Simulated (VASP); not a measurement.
# RbLaH: single point with PBE

RbLaH:

```
La H Rb
1.0
     4.21389    0.00000    0.00000
     0.00000    4.21389    0.00000
     0.00000    0.00000    9.25483
La H Rb
2 2 2
Cartesian
  -0.0014 2.1173 1.4796
  2.1127 -0.0017 7.7833
  0.2665 -0.0101 0.1857
  2.0613 1.9193 -0.1138
  -0.0195 2.0916 6.2419
  2.1179 -0.0100 3.0118
```

| Property | Result |
| --- | --- |
| Program | VASP 6.6.1 |
| Task | single point |
| Functional | PBE |
| Potentials or basis | VASP PAW PBE potentials, release 64 (La, H, Rb_sv) |
| Cutoff | 400 eV |
| k mesh | 4 × 4 × 2 |
| Occupations | methfessel-paxton, width 0.15 eV |
| Spin | no spin polarisation |
| Dipole correction | no |
| Further INCAR settings | ALGO = Normal; EDIFF = 1e-06; NBANDS = 30 |

```
Pressure               : 2.4 GPa
Largest force          : 2.576 eV/Å
Band gap on the k mesh : zero (band 21 reaches 5.79 eV, above the bottom of band 22 at 4.38 eV)
```

Forces in eV/Å, atoms in the order of the input:
```
La   0.056 -0.108 -2.573
La   0.051 -0.307  2.437
H   -0.208  0.001  0.046
H    0.084  0.397  0.135
Rb   0.021  0.005 -1.202
Rb  -0.005  0.011  1.158
```

Stress tensor (GPa, compression positive):
```
 3.16  0.02 -0.08
 0.02  4.02  0.26
-0.08  0.26  0.10
```

Levels at points of the mesh, in eV from the Fermi level:
```csv
k point,band 18,band 19,band 20,band 21,band 22,band 23,band 24,band 25
"(0.00, 0.00, 0.00)",-3.94,-1.48,-1.24,-1.09,-0.33,-0.11,0.82,1.00
"(0.50, 0.00, 0.00)",-4.12,-0.55,-0.50,-0.36,-0.35,0.57,0.67,0.84
"(0.00, 0.50, 0.00)",-4.04,-0.61,-0.57,-0.30,-0.28,0.51,0.64,0.79
"(0.50, 0.50, 0.00)",-3.81,-0.99,-0.97,0.93,0.95,1.13,1.13,1.15
"(0.00, 0.00, 0.50)",-3.94,-2.08,-1.22,-0.78,-0.01,0.04,0.73,1.02
"(0.50, 0.00, 0.50)",-4.11,-0.72,-0.71,0.21,0.31,0.67,0.74,0.74
"(0.00, 0.50, 0.50)",-4.03,-0.68,-0.67,0.01,0.12,0.72,0.75,0.76
"(0.50, 0.50, 0.50)",-3.81,-0.71,-0.70,0.42,0.43,0.98,0.98,1.19
```

Wall time 46 s on 1 thread of Intel(R) Xeon(R) Platinum 8559C (Emerald Rapids), with other jobs on the host, peak memory 0.24 GiB.

Caveat: the k points lie up to 0.37 Å⁻¹ apart; spin-orbit coupling is left out, which moves the levels of the heavy elements; forces of over 1 eV/Å act on the atoms, so gaps and moduli don't describe the material at rest.
